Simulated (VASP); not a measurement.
# In2SbAs (I-42d) in VASP: further runs, part 2 of 2

VASP 6.6.1. Earlier steps stand in the parts before.

## 3. Single point, PBE

This run uses another cell than the first one, of 32.90 Å³/atom.

INCAR reads:

```
PREC = Accurate
ENCUT = 520
EDIFF = 1E-7
ISMEAR = -1
SIGMA = 0.02
LREAL = False
LASPH = True
NELM = 100
ALGO = Normal
ISIF = 2
LWAVE = False
LCHARG = False
GGA = PE
NBANDS = 46
```

KPOINTS reads:

```
regular mesh
0
Gamma
  6 6 6
```

POSCAR reads:

```
In2SbAs
1.0
   -3.2083224733      3.2083224733      6.3921078944
    3.2083224733     -3.2083224733      6.3921078944
    3.2083224733      3.2083224733     -6.3921078944
As In Sb
2 4 2
Direct
    0.0000000000      0.0000000000      0.0000000000
    0.2500000000      0.7500000000      0.5000000000
    0.6250000000      0.6472307510      0.5222307510
    0.8972307510      0.3750000000      0.0222307510
    0.1250000000      0.1027692490      0.4777692490
    0.3527692490      0.8750000000     -0.0222307510
    0.5000000000      0.5000000000      0.0000000000
    0.7500000000      0.2500000000      0.5000000000
```

Potentials or basis: VASP PAW PBE potentials, release 64 (As, In_d, Sb).

Run with:

```bash
$ cat potpaw_PBE.64/As/POTCAR potpaw_PBE.64/In_d/POTCAR potpaw_PBE.64/Sb/POTCAR > POTCAR
$ mpirun -np 1 vasp_std > vasp.out
```

OUTCAR:

```text
PREC = Accurate
   ENCUT = 520
   EDIFF = 1E-7
   ISMEAR = -1
   LREAL = False
   LASPH = True
   NELM = 100
   ISIF = 2
   GGA = PE

 ion  position               nearest neighbor table
   1  0.000  0.000  0.000-   4 2.70   5 2.70   6 2.70   3 2.70
   2  0.250  0.750  0.500-   3 2.70   5 2.70   6 2.70   4 2.70
   3  0.625  0.647  0.522-   2 2.70   1 2.70   7 2.86   8 2.86
   4  0.897  0.375  0.022-   1 2.70   2 2.70   8 2.86   7 2.86
   5  0.125  0.103  0.478-   1 2.70   2 2.70   7 2.86   8 2.86
   6  0.353  0.875  0.978-   1 2.70   2 2.70   8 2.86   7 2.86
   7  0.500  0.500  0.000-   3 2.86   6 2.86   5 2.86   4 2.86
   8  0.750  0.250  0.500-   4 2.86   5 2.86   6 2.86   3 2.86

  LATTYP: Found a body centered tetragonal cell.
 ALAT       =     6.4166449466
 C/A-ratio  =     1.9923520617

  Lattice vectors:

 A1 = (  -3.2083224733,   3.2083224733,   6.3921078944)
 A2 = (   3.2083224733,  -3.2083224733,   6.3921078944)
 A3 = (   3.2083224733,   3.2083224733,  -6.3921078944)

Analysis of symmetry for initial positions (statically):
=====================================================================
 Subroutine PRICEL returns:
 Original cell was already a primitive cell.

 Routine SETGRP: Setting up the symmetry group for a
 body centered tetragonal supercell.

 Subroutine GETGRP returns: Found  8 space group operations
 (whereof  4 operations were pure point group operations)
 out of a pool of 16 trial point group operations.

The static configuration has the point symmetry S_4 .
 The point group associated with its full space group is D_2d.

Analysis of symmetry for dynamics (positions and initial velocities):
=====================================================================
 Subroutine PRICEL returns:
 Original cell was already a primitive cell.

 Routine SETGRP: Setting up the symmetry group for a
 body centered tetragonal supercell.

 Subroutine GETGRP returns: Found  8 space group operations
 (whereof  4 operations were pure point group operations)
 out of a pool of 16 trial point group operations.

[... 138 lines left out ...]
   GGA     = PE    functional components
   LHFCALC =     F    Hartree Fock is set to
   AEXX    =    0.0000 exact exchange contribution
   IVDW    =     0    specifies the selected vdW correction
   LEPSILON=     F    determine dielectric tensor
   LRPA    =     F    only Hartree local field effects (RPA)
 non-spin polarized calculation
  energy-cutoff  :      520.00
  volume of cell :      263.18
 maximum number of plane-waves:      7115
 NGX is ok and might be reduce to    60
   NGX = 29   NGY = 29   NGZ = 29

 number of electron      72.0000006 magnetization

 Free energy of the ion-electron system (eV)
  ---------------------------------------------------
  ext. energy  EPLUGINS =         0.00000000
  ---------------------------------------------------
  free energy    TOTEN  =       -29.26514825 eV

  energy without entropy =      -29.26482769  energy(sigma->0) =      -29.26498797

 E-fermi :   4.1897     XC(G=0):  -8.5999

 val. band max:        4.1590042548   @ k =   0.0000   0.0000   0.0000
 cond. band min:       4.2000525538   @ k =   0.0000   0.0000   0.0000
 fundamental gap:      0.0410482990
 Fermi energy:         4.1896787792

 k-point     1 :       0.0000    0.0000    0.0000
  band No.  band energies     occupation
      1     -10.3212      2.00000
      2     -10.2961      2.00000
      3     -10.2661      2.00000
      4     -10.2052      2.00000
      5     -10.2043      2.00000
      6     -10.2043      2.00000
[... 1165 lines left out ...]
     45       8.0697      0.00000
     46       8.4999      0.00000

 [... further k-points ...]

------------------------ aborting loop because EDIFF is reached ----------------------------------------

  FORCE on cell =-STRESS in cart. coord.  units (eV):
  Direction    XX          YY          ZZ          XY          YZ          ZX
  --------------------------------------------------------------------------------------
  -------------------------------------------------------------------------------------
  Total       -0.0031657     -0.0031657     -0.0035027      0.0000000      0.0000000      0.0000000
  in kB       -0.0192716     -0.0192716     -0.0213235      0.0000000      0.0000000      0.0000000
  external PRESSURE =      -0.0199556 kB  Pullay stress =       0.0000000 kB

 VOLUME and BASIS-vectors are now :
 -----------------------------------------------------------------------------
  energy-cutoff  :      520.00
  volume of cell :      263.18
      direct lattice vectors                 reciprocal lattice vectors
    -3.208322473  3.208322473  6.392107894     0.000000000  0.155844683  0.078221458
     3.208322473 -3.208322473  6.392107894     0.155844683  0.000000000  0.078221458
     3.208322473  3.208322473 -6.392107894     0.155844683  0.155844683  0.000000000

 POSITION                                       TOTAL-FORCE (eV/Angst)
 -----------------------------------------------------------------------------------
      0.00000      0.00000      0.00000         0.000000     -0.000000     -0.000000
      3.20832      0.00000      3.19605        -0.000000     -0.000000     -0.000000
      1.74681      1.60416      4.79408        -0.006106     -0.000000     -0.000000
     -1.60416      1.74681      7.99013         0.000000     -0.006106     -0.000000
      1.46151      1.60416     -1.59803         0.006106     -0.000000     -0.000000
      4.81248      1.46151      1.59803         0.000000      0.006106     -0.000000
      0.00000      0.00000      6.39211         0.000000     -0.000000     -0.000000
      0.00000      3.20832      3.19605        -0.000000      0.000000      0.000000
 -----------------------------------------------------------------------------------
    total drift:                               -0.000000     -0.000000      0.000001

  FREE ENERGIE OF THE ION-ELECTRON SYSTEM (eV)
  ---------------------------------------------------
  free  energy   TOTEN  =       -29.2651482507 eV

  energy  without entropy=      -29.2648276949  energy(sigma->0) =      -29.26498797
```

stdout:

```text
POSCAR found type information on POSCAR AsInSb
 POSCAR found :  3 types and       8 ions
 scaLAPACK will be used
 LDA part: xc-table for (Slater+PW92), standard interpolation
 POSCAR, INCAR and KPOINTS ok, starting setup
 FFT: planning ... GRIDC
 FFT: planning ... GRID_SOFT
 FFT: planning ... GRID
 WAVECAR not read
 entering main loop
```

It took 19 min on 1 thread of Oxide Virtual Turin-like, shared host; peak memory 0.64 GiB.

Results:

* Free energy: -29.2651 eV
* Pressure: 0.0 GPa
* Largest force: 0.006 eV/Å
* Band gap on the k mesh: 0.04 eV

Forces on the atoms (eV/Å):
```
As   0.000  0.000  0.000
As   0.000  0.000  0.000
In  -0.006  0.000  0.000
In   0.000 -0.006  0.000
In   0.006  0.000  0.000
In   0.000  0.006  0.000
Sb   0.000  0.000  0.000
Sb   0.000  0.000  0.000
```

Levels at points of the mesh, in eV from the valence-band top:
| k point | band 32 | band 33 | band 34 | band 35 | band 36 | band 37 | band 38 | band 39 | band 40 | band 41 |
| --- | --- | --- | --- | --- | --- | --- | --- | --- | --- | --- |
| (0.00, 0.00, 0.00) | -2.01 | -2.01 | -0.58 | 0.00 | 0.00 | 0.04 | 1.54 | 1.64 | 3.38 | 3.38 |
| (0.50, 0.00, 0.00) | -1.81 | -1.77 | -1.57 | -1.13 | -0.77 | 2.23 | 2.35 | 2.56 | 2.69 | 3.02 |
| (0.50, 0.50, 0.00) | -1.07 | -0.89 | -0.89 | -0.72 | -0.72 | 0.59 | 0.59 | 2.17 | 2.17 | 4.13 |
| (0.50, 0.50, 0.50) | -2.02 | -1.28 | -1.28 | -1.19 | -1.19 | 1.51 | 1.51 | 1.69 | 1.69 | 1.94 |

Caveat: semilocal functionals underestimate gaps, and a narrow one can read as zero; spin-orbit coupling is left out, which moves the levels of the heavy elements.
